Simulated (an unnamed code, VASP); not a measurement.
## SiGe in VASP and in the unnamed code

```xyz
2
Lattice="3.9047 0.0000 0.0000 -1.9523 3.3816 0.0000 0.0000 0.0000 24.7554" Properties=species:S:1:pos:R:3 pbc="T T T"
Si    0.0000    2.2544    8.9576
Ge    1.9523    1.1272    9.5201
```

Alike in both runs: functional PBEsol; k mesh 12 × 12 × 1; occupations gaussian, width 0.1 eV; no spin polarisation.

The unnamed code relaxed the structure, and its values are those at the end. VASP's run is a single point on that final structure, the one shown.

```csv
,VASP,unnamed code
version,VASP 6.6.1,unnamed code
potentials or method,"VASP PAW PBE potentials, release 64 (Si, Ge_d), cutoff 520 eV","scalar-relativistic, plane waves, PAW"
valence electrons in the cell,18,18
```

```csv
,VASP,unnamed code,unnamed code less VASP
gap on the k mesh at the Fermi level (eV),0.02,0.02,+0.003
least direct gap on the mesh (eV),0.02,0.02,+0.003
rms of the force components (eV/Å),0.004,0.000,-0.0037
```

VASP's potentials were made for PBE, not for PBEsol. The functional is the same, so the differences come from potentials, cutoffs and numerics.

How long it took:

- unnamed code: 9.6 s of wall time on 4 threads of an Intel Xeon Platinum 8259CL (Skylake/Cascade Lake), started by `dft run input.yaml --threads 4 --pin off --max-ram 11264MiB --backend cpu --events-out ev --progress --plain --runs-dir out`.

Each run was timed once on a shared host, so it is rough. The unnamed code's time covers its whole relaxation, of 3 steps. The unnamed code was a development build. These times show the scale of the cost.
